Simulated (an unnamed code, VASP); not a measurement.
One calculation of AlBAs2, two programs

```
B As Al
1.0
     3.66088    0.00000    0.00000
     0.00000    3.66088    0.00000
     0.00000    0.00000    5.41298
B As Al
1 2 1
Direct
  0.00000 0.00000 0.00000
  0.00000 0.50000 0.21287
  0.50000 0.00000 0.78713
  0.50000 0.50000 0.50000
```

Alike in both runs: task single point; functional r2SCAN; k mesh 6 × 6 × 4; no spin polarisation.

```csv
,VASP,unnamed code
version,VASP 6.6.1,unnamed code
potentials or method,"VASP PAW PBE potentials, release 64 (B, As, Al)","plane waves, PAW"
plane-wave cutoff (eV),520,500
occupations,"gaussian, width 0.01 eV",fixed
valence electrons in the cell,16,36
```

VASP gave:

| Item | Value |
| --- | --- |
| gap on the k mesh at the Fermi level (eV) | 0.95 |
| pressure (GPa) | 0.0 |
| rms of the force components (eV/Å) | 0.008 |

Question: Which values does the unnamed code return?

Answer: gap on the k mesh at the Fermi level (eV): 0.95; pressure (GPa): 0.0; rms of the force components (eV/Å): 0.000.

VASP's potentials were made for PBE, not for r2SCAN. VASP's potentials hold 16 valence electrons a cell and the unnamed code's 36, so a difference there can come from the potentials and not from the codes.

How long it took:

|  | VASP | unnamed code |
| --- | --- | --- |
| wall time | not given | 3.4 s |
| run on | 1 core | 2 threads |
| processor | AMD EPYC 7R13 | Intel Xeon 6975P-C (Granite Rapids) |
| launch command | `mpirun -np 1 vasp_std > vasp.out` | `dft run input.yaml --threads 2 --pin off --max-ram 2764MiB --backend cpu --events-out ev --progress --plain --runs-dir out` |

Each run was timed once on a host shared with other jobs, which can slow it. A run may also have computed things that aren't shown. The unnamed code was a development build.
